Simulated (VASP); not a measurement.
Wanted: the native input for a VASP 6.6.1 run.

```
Task                   : single point
Functional             : PBEsol
Potentials or basis    : VASP PAW PBE potentials, release 64 (In_d, Sb)
Cutoff                 : 520 eV
k mesh                 : 12 × 12 × 12
Occupations            : fermi-dirac, width 0.1 eV
Spin                   : no spin polarisation
Dipole correction      : no
Further INCAR settings : ALGO = Normal; EDIFF = 1e-07; NBANDS = 16
```

The structure of InSb (rocksalt type) lies in POSCAR:

```
InSb
1.0
    0.0000000000      3.0179836825      3.0179836825
    3.0179836825      0.0000000000      3.0179836825
    3.0179836825      3.0179836825      0.0000000000
In Sb
1 1
Direct
    0.0000000000      0.0000000000      0.0000000000
    0.5000000000      0.5000000000      0.5000000000
```

The input as run:

INCAR

```
SYSTEM = InSb
  PREC = Accurate
  ENCUT = 520
  EDIFF = 1E-7
  ISMEAR = -1
  SIGMA = 0.1
  LREAL = .FALSE.
  LASPH = .TRUE.
  NELM = 100
  ALGO = Normal
  ISIF = 2
  LWAVE = .FALSE.
  LCHARG = .TRUE.
  GGA = PS
  LELF = .TRUE.
  LVHAR = .TRUE.
  NBANDS = 16
```

KPOINTS

```
regular mesh
0
G
  12 12 12
  0 0 0
```

Potentials or basis: VASP PAW PBE potentials, release 64 (In_d, Sb).

The run is started by

```bash
$ cat potpaw_PBE.64/In_d/POTCAR potpaw_PBE.64/Sb/POTCAR > POTCAR
$ mpirun -np 1 vasp_std > vasp.out
```

Results of the run:

* Pressure: 0.1 GPa
* Band gap on the k mesh: zero (bands 9 and 10 overlap by 2.90 eV)

Caveat: the PAW data sets were made with another functional, which shifts forces and pressure a little; spin-orbit coupling is left out, which moves the levels of the heavy elements.

It took 67 s on 1 thread of Intel(R) Xeon(R) Platinum 8375C CPU @ 2.90GHz (Ice Lake) (shared host), peak memory 0.22 GiB.
